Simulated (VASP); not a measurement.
The system is HfO2.

```
CELL_PARAMETERS angstrom
0.00000 2.55900 2.55900
2.55900 0.00000 2.55900
2.55900 2.55900 0.00000
ATOMIC_POSITIONS crystal
Hf 0.00000 0.00000 0.00000
O 0.25000 0.25000 0.25000
O 0.75000 0.75000 0.75000
```

```yaml
Program: VASP 6.6.1
Task: relaxation of cell and atoms
Functional: PBE
Potentials_or_basis: VASP PAW PBE potentials, release 64 (Hf_pv, O)
Cutoff: 600 eV
k_mesh: 8 × 8 × 8
Occupations: gaussian, width 0.02 eV
Spin: no spin polarisation
```

At the start: pressure -6.6 GPa; volume 11.17 Å³/atom.

Task: How do energy, volume and symmetry change on relaxing?

Result: Over 6 steps the energy falls by 6.5 meV/atom and the volume is 10.86 Å³/atom (-2.8 %); space group Fm-3m (No. 225, to 0.1 Å) before and after.

Step by step:
```csv
step,energy change (eV),largest force (eV/Å),pressure (GPa),volume (Å³)
1,0.0000,0.0000,-6.63,33.52
2,0.0220,0.0000,10.91,31.32
3,-0.0196,0.0000,-0.07,32.60
4,-0.0196,0.0000,0.08,32.58
5,-0.0196,0.0000,-0.09,32.60
6,-0.0196,0.0000,0.00,32.59
```

Final structure:
```xyz
3
Lattice="0.0000 2.5353 2.5353 2.5353 0.0000 2.5353 2.5353 2.5353 0.0000" Properties=species:S:1:pos:R:3 pbc="T T T"
Hf    2.5353    2.5353    5.0705
O     1.2676    1.2676    1.2676
O     3.8029    3.8029    3.8029
```

Time and hardware: the PBE cell relaxation behind this (3 atoms in its input) took 54 s of wall time on one MPI rank of Intel Xeon 8481C. Command: `mpirun -np 1 vasp_std > vasp.out`. The host was shared with other jobs, which can slow a run.
